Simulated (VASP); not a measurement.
**Ge: single point with PBE**

The system is Ge.

```xyz
2
Lattice="0.0000 2.8805 2.8805 2.8805 0.0000 2.8805 2.8805 2.8805 0.0000" Properties=species:S:1:pos:R:3 pbc="T T T"
Ge    0.0000    0.0000    0.0000
Ge    1.4403    1.4403    1.4403
```

* Program: VASP 6.6.1
* Task: single point
* Functional: PBE
* Potentials or basis: VASP PAW PBE potentials, release 64 (Ge_d)
* Cutoff: 410 eV
* k mesh: 12 × 12 × 12
* Occupations: gaussian, width 0.1 eV
* Spin: no spin polarisation
* Dipole correction: no
* k mesh for the DOS: 18 × 18 × 18
* Occupations for the DOS: tetrahedron
* Further INCAR settings: ALGO = Normal; EDIFF = 1e-06

```yaml
Valence_electrons_inside_the_program's_atomic_spheres: Ge 12.36
```

Levels at points of the mesh, in eV from the Fermi level:
```csv
k point,band 11,band 12,band 13,band 14,band 15,band 16,band 17,band 18
"(0.00, 0.00, 0.00)",-12.37,-0.45,0.00,0.00,0.00,2.53,2.53,2.53
"(0.50, 0.00, 0.00)",-10.41,-7.36,-1.32,-1.32,0.03,3.72,3.72,7.10
"(0.50, 0.50, 0.00)",-8.69,-8.69,-2.89,-2.89,0.82,0.82,9.08,9.08
```

Run time: 96 s on 1 thread of Intel Xeon 8481C (shared host), peak memory 0.22 GiB.
